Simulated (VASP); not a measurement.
# Pt in VASP: a series of runs, part 2 of 2

VASP 6.6.1. The steps go on from the part before.

**4. Single point, PBE**

Contents of INCAR:

```
  ALGO = Normal
  DIPOL = 0.5 0.5 0.500
  EDIFF = 1E-6
  ENCUT = 520
  GGA = PE
  IDIPOL = 3
  ISIF = 2
  ISMEAR = 1
  LASPH = True
  LCHARG = False
  LDIPOL = True
  LREAL = False
  LWAVE = False
  NBANDS = 55
  NELM = 60
  PREC = Accurate
  SIGMA = 0.1
```

Contents of KPOINTS:

```
k-points
0
Gamma
  12 12 1
```

Contents of POSCAR:

```
Pt
1.0
    2.8069051800      0.0000000000      0.0000000000
    0.0000000000      2.8069051800      0.0000000000
    0.0000000000      0.0000000000     31.8782534980
Pt
9
Direct
    0.0000000000      0.0000000000      0.2527870412
    0.5000000000      0.5000000000      0.3133984478
    0.0000000000      0.0000000000      0.3751750631
    0.5000000000      0.5000000000      0.4374442440
    0.0000000000      0.0000000000      0.5000000005
    0.5000000000      0.5000000000      0.5625557557
    0.0000000000      0.0000000000      0.6248249356
    0.5000000000      0.5000000000      0.6866015515
    0.0000000000      0.0000000000      0.7472129604
```

Potentials or basis: VASP PAW PBE potentials, release 64 (Pt).

Run with:

```
cat potpaw_PBE.64/Pt/POTCAR > POTCAR
mpirun -np 1 vasp_std > vasp.out
```

OUTCAR:

```text
EDIFF = 1E-6
   ENCUT = 520
   GGA = PE
   ISIF = 2
   ISMEAR = 1
   LASPH = True
   LREAL = False
   NELM = 60
   PREC = Accurate

 ion  position               nearest neighbor table
   1  0.000  0.000  0.253-   2 2.77   2 2.77   2 2.77   2 2.77
   2  0.500  0.500  0.313-   1 2.77   1 2.77   1 2.77   1 2.77   3 2.80   3 2.80   3 2.80   3 2.80

   3  0.000  0.000  0.375-   2 2.80   2 2.80   2 2.80   2 2.80   4 2.81   4 2.81   4 2.81   4 2.81

   4  0.500  0.500  0.437-   3 2.81   3 2.81   3 2.81   3 2.81   5 2.81   5 2.81   5 2.81   5 2.81
[... 5 lines left out ...]
   7  0.000  0.000  0.625-   8 2.80   8 2.80   8 2.80   8 2.80   6 2.81   6 2.81   6 2.81   6 2.81

   8  0.500  0.500  0.687-   9 2.77   9 2.77   9 2.77   9 2.77   7 2.80   7 2.80   7 2.80   7 2.80

   9  0.000  0.000  0.747-   8 2.77   8 2.77   8 2.77   8 2.77

  LATTYP: Found a simple tetragonal cell.
 ALAT       =     2.8069051800
 C/A-ratio  =    11.3570824284

  Lattice vectors:

 A1 = (   2.8069051800,   0.0000000000,   0.0000000000)
 A2 = (   0.0000000000,   2.8069051800,   0.0000000000)
 A3 = (   0.0000000000,   0.0000000000,  31.8782534980)

Analysis of symmetry for initial positions (statically):
=====================================================================
 Subroutine PRICEL returns:
 Original cell was already a primitive cell.

 Routine SETGRP: Setting up the symmetry group for a
 simple tetragonal supercell.

 Subroutine GETGRP returns: Found 16 space group operations
 (whereof 16 operations were pure point group operations)
 out of a pool of 16 trial point group operations.

The static configuration has the point symmetry D_4h.

Analysis of symmetry for dynamics (positions and initial velocities):
=====================================================================
 Subroutine PRICEL returns:
 Original cell was already a primitive cell.

 Routine SETGRP: Setting up the symmetry group for a
 simple tetragonal supercell.

 Subroutine GETGRP returns: Found 16 space group operations
 (whereof 16 operations were pure point group operations)
 out of a pool of 16 trial point group operations.

The dynamic configuration has the point symmetry D_4h.

 Subroutine INISYM returns: Found 16 space group operations
 (whereof 16 operations are pure point group operations),
 and found     1 'primitive' translations

----------------------------------------------------------------------------------------

                                     Primitive cell

  volume of cell :     251.1597

  direct lattice vectors                    reciprocal lattice vectors
     2.806905180  0.000000000  0.000000000     0.356264261  0.000000000  0.000000000
     0.000000000  2.806905180  0.000000000     0.000000000  0.356264261  0.000000000
     0.000000000  0.000000000 31.878253498     0.000000000  0.000000000  0.031369347

  length of vectors
     2.806905180  2.806905180 31.878253498     0.356264261  0.356264261  0.031369347

  position of ions in fractional coordinates (direct lattice)
     0.000000000  0.000000000  0.252787041
     0.500000000  0.500000000  0.313398448
     0.000000000  0.000000000  0.375175063
     0.500000000  0.500000000  0.437444244
     0.000000000  0.000000000  0.500000001
     0.500000000  0.500000000  0.562555756
     0.000000000  0.000000000  0.624824936
     0.500000000  0.500000000  0.686601551
     0.000000000  0.000000000  0.747212960

[... 70 lines left out ...]
   ions per type =               9
   NGX,Y,Z   is equivalent  to a cutoff of  14.21, 14.21, 12.52 a.u.
   NGXF,Y,Z  is equivalent  to a cutoff of  28.43, 28.43, 25.03 a.u.
 SYSTEM =  unknown system
   PREC   = accura    normal or accurate (medium, high low for compatibility)
   ISTART =      0    job   : 0-new  1-cont  2-samecut
   ICHARG =      2    charge: 1-file 2-atom 10-const
   ISPIN  =      1    spin polarized calculation?
   LNONCOLLINEAR =      F non collinear calculations
   LSORBIT =      F    spin-orbit coupling
   LASPH  =      T    aspherical Exc in radial PAW
   ENCUT  =  520.0 eV  38.22 Ry    6.18 a.u.   5.22  5.22 59.27*2*pi/ulx,y,z
   NELM   =     60;   NELMIN=  2; NELMDL= -5     # of ELM steps
   EDIFF  = 0.1E-05   stopping-criterion for ELM
   LREAL  =      F    real-space projection
   EDIFFG = 0.1E-04   stopping-criterion for IOM
   NSW    =      0    number of steps for IOM
   IBRION =     -1    ionic relax: 0-MD 1-quasi-New 2-CG
   NFREE  =      0    steps in history (QN), initial steepest desc. (CG)
   ISIF   =      2    stress and relaxation
   ISYM   =      2    0-nonsym 1-usesym 2-fastsym
   POTIM  = 0.5000    time-step for ionic-motion
   TEBEG  =    0.0;   TEEND  =   0.0 temperature during run
   PSTRESS=    0.0 pullay stress
   NELECT =      90.0000    total number of electrons
   NUPDOWN=      -1.0000    fix difference up-down
   EMIN   =  10.00;   EMAX   =-10.00  energy-range for DOS
   EFERMI =   0.00;   METHOD = LEGACY
   ISMEAR =     1;   SIGMA  =   0.10  broadening in eV -4-tet -1-fermi 0-gaus
   EFERMI_NEDOS =   21; number of points for ismear=-14 and -15
   IALGO  =     38    algorithm
   IMIX   =      4    mixing-type and parameters
     AMIX     =   0.40;   BMIX     =  1.00
     AMIX_MAG =   1.60;   BMIX_MAG =  1.00
  volume/ion in A,a.u.               =      27.91       188.32
  Fermi-wavevector in a.u.,A,eV,Ry     =   1.162802  2.197377 18.396544  1.352108
  Thomas-Fermi vector in A             =   2.299359
   LORBIT       =      0    0 simple, 1 ext, 2 COOP (PROOUT), +10 PAW based schemes
   GGA     = PE    functional components
   LHFCALC =     F    Hartree Fock is set to
   AEXX    =    0.0000 exact exchange contribution
   IVDW    =     0    specifies the selected vdW correction
   LEPSILON=     F    determine dielectric tensor
   LRPA    =     F    only Hartree local field effects (RPA)
 non-spin polarized calculation
 Methfessel and Paxton  Order N= 1 SIGMA  =   0.10
  energy-cutoff  :      520.00
  volume of cell :      251.16
 maximum number of plane-waves:      6816
 NGX is ok and might be reduce to    24

 number of electron      89.9999999 magnetization

 dipolmoment           0.000000      0.000000      0.000000 electrons x Angstroem

 Free energy of the ion-electron system (eV)
  ---------------------------------------------------
  ext. energy  EPLUGINS =         0.00000000
  ---------------------------------------------------
  free energy    TOTEN  =       -53.07277461 eV

  energy without entropy =      -53.06434386  energy(sigma->0) =      -53.06996436

 E-fermi :   3.4120     XC(G=0):  -8.0236

 val. band max:        3.4108094157   @ k =   0.3333   0.1667   0.0000
 cond. band min:       3.4127524402   @ k =   0.0833   0.0000   0.0000
 fundamental gap:      0.0019430245
 Fermi energy:         3.4120185696

 k-point     1 :       0.0000    0.0000    0.0000
  band No.  band energies     occupation
      1      -6.2623      2.00000
      2      -5.8738      2.00000
      3      -5.1626      2.00000
      4      -4.2963      2.00000
      5      -3.4938      2.00000
      6      -3.1956      2.00000
[... 1381 lines left out ...]
     54       8.7933      0.00000
     55       9.5500      0.00000

 [... further k-points ...]

------------------------ aborting loop because EDIFF is reached ----------------------------------------

 vacuum level on the upper side and lower side of the slab       (xc-potential included)        -0.242        -0.242

  FORCE on cell =-STRESS in cart. coord.  units (eV):
  Direction    XX          YY          ZZ          XY          YZ          ZX
  --------------------------------------------------------------------------------------
  -------------------------------------------------------------------------------------
  Total       -3.4168068     -3.4168068     -0.4397574      0.0000000      0.0000000      0.0000000
  in kB      -21.7962110    -21.7962110     -2.8052640      0.0000000      0.0000000      0.0000000
  external PRESSURE =     -15.4658954 kB  Pullay stress =       0.0000000 kB

 VOLUME and BASIS-vectors are now :
 -----------------------------------------------------------------------------
  energy-cutoff  :      520.00
  volume of cell :      251.16
      direct lattice vectors                 reciprocal lattice vectors
     2.806905180  0.000000000  0.000000000     0.356264261  0.000000000  0.000000000
     0.000000000  2.806905180  0.000000000     0.000000000  0.356264261  0.000000000
     0.000000000  0.000000000 31.878253498     0.000000000  0.000000000  0.031369347

 POSITION                                       TOTAL-FORCE (eV/Angst)
 -----------------------------------------------------------------------------------
      0.00000      0.00000      8.05841        -0.000000     -0.000000      0.015865
      1.40345      1.40345      9.99060         0.000000      0.000000      0.005125
      0.00000      0.00000     11.95993        -0.000000     -0.000000      0.002736
      1.40345      1.40345     13.94496         0.000000     -0.000000     -0.002299
      0.00000      0.00000     15.93913        -0.000000     -0.000000      0.000000
      1.40345      1.40345     17.93329        -0.000000      0.000000      0.002299
      0.00000      0.00000     19.91833        -0.000000      0.000000     -0.002736
      1.40345      1.40345     21.88766        -0.000000      0.000000     -0.005125
      0.00000      0.00000     23.81984         0.000000     -0.000000     -0.015865
 -----------------------------------------------------------------------------------
    total drift:                               -0.000000     -0.000000      0.000010

  FREE ENERGIE OF THE ION-ELECTRON SYSTEM (eV)
  ---------------------------------------------------
  free  energy   TOTEN  =       -53.0727746115 eV

  energy  without entropy=      -53.0643438615  energy(sigma->0) =      -53.06996436

 vacuum level on the upper side and lower side of the slab         8.877         8.877
```

Wall time 15 min (1 thread of Intel Xeon Platinum 8488C (Sapphire Rapids), shared host); peak memory 0.53 GiB.

Results:

```yaml
Free_energy: -53.0728 eV
Largest_force: 0.016 eV/Å
Band_gap_on_the_k_mesh: zero (bands 45 and 46 overlap by 1.42 eV)
```

Forces in eV/Å, atoms in the order of the input:
```
Pt   0.000  0.000  0.016
Pt   0.000  0.000  0.005
Pt   0.000  0.000  0.003
Pt   0.000  0.000 -0.002
Pt   0.000  0.000  0.000
Pt   0.000  0.000  0.002
Pt   0.000  0.000 -0.003
Pt   0.000  0.000 -0.005
Pt   0.000  0.000 -0.016
```

Caveat: spin-orbit coupling is left out, which moves the levels of the heavy elements.

**5. Overview**

```csv
task,level,cell,gap on the mesh (eV),largest force (eV/Å)
relaxation of the atoms,PBE,"atoms relaxed from a = 2.807, b = 2.807, c = 31.878 Å, 9 atoms, atomic positions A",none,-
single point,PBEsol,"a = 2.770, b = 2.770, c = 31.671 Å, 9 atoms, atomic positions B",none,0.40
single point,PBE,"a = 2.807, b = 2.807, c = 31.878 Å, 9 atoms, atomic positions C",none,0.02
```

Alike in all rows: potentials or basis VASP PAW PBE potentials, release 64 (Pt); no spin polarisation; k mesh 12 × 12 × 1; cutoff (eV) 520; smearing methfessel-paxton 0.1 eV.

Caveats: spin-orbit coupling is left out, which moves the levels of the heavy elements; the PAW data sets were made with another functional, which shifts forces and pressure a little (at least some runs).

Absolute energies hang on the potentials; compare differences alone.
